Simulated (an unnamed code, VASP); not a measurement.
## ZnGe2N in VASP and in the unnamed code

```
CELL_PARAMETERS angstrom
2.86161 0.00000 0.00000
0.00000 3.98362 0.00000
0.00000 0.00000 6.17381
ATOMIC_POSITIONS crystal
Zn 0.00000 0.00000 0.00000
Ge 0.00000 0.50000 0.26947
Ge 0.00000 0.50000 0.73053
N 0.50000 0.50000 0.50000
```

Change from the starting cell: species swapped into the CuAgO2 type (Pmmm, No. 47).

Alike in both runs: functional PBE; k mesh 16 × 12 × 8; occupations gaussian, width 0.1 eV; no spin polarisation.

The unnamed code relaxed the structure, and its values are those at the end. VASP's run is a single point on that final structure, the one shown.

|  | VASP | unnamed code |
| --- | --- | --- |
| version | VASP 6.6.1 | unnamed code |
| potentials or method | VASP PAW PBE potentials, release 64 (Zn, Ge_d, N) | scalar-relativistic, plane waves, PAW |
| plane-wave cutoff (eV) | 520 | 420 |
| valence electrons in the cell | 45 | 45 |

```csv
,VASP,unnamed code,unnamed code less VASP
gap on the k mesh at the Fermi level (eV),none,none,-
pressure (GPa),0.1,0.0,-0.09
```

A gap of «none» marks a metal or a gap that the smearing closes.

Time and hardware:

- unnamed code: 174 s of wall time on 1 thread of an Arm Neoverse V2, started by `dft run input.yaml --threads 1 --pin off --max-ram 2560MiB --backend cpu --events-out ev --progress --plain --runs-dir out`.

Each run was timed once on a host shared with other jobs, which can slow it. The unnamed code's time covers its whole relaxation, of 5 steps. The unnamed code was a development build. These times show the scale of the cost.
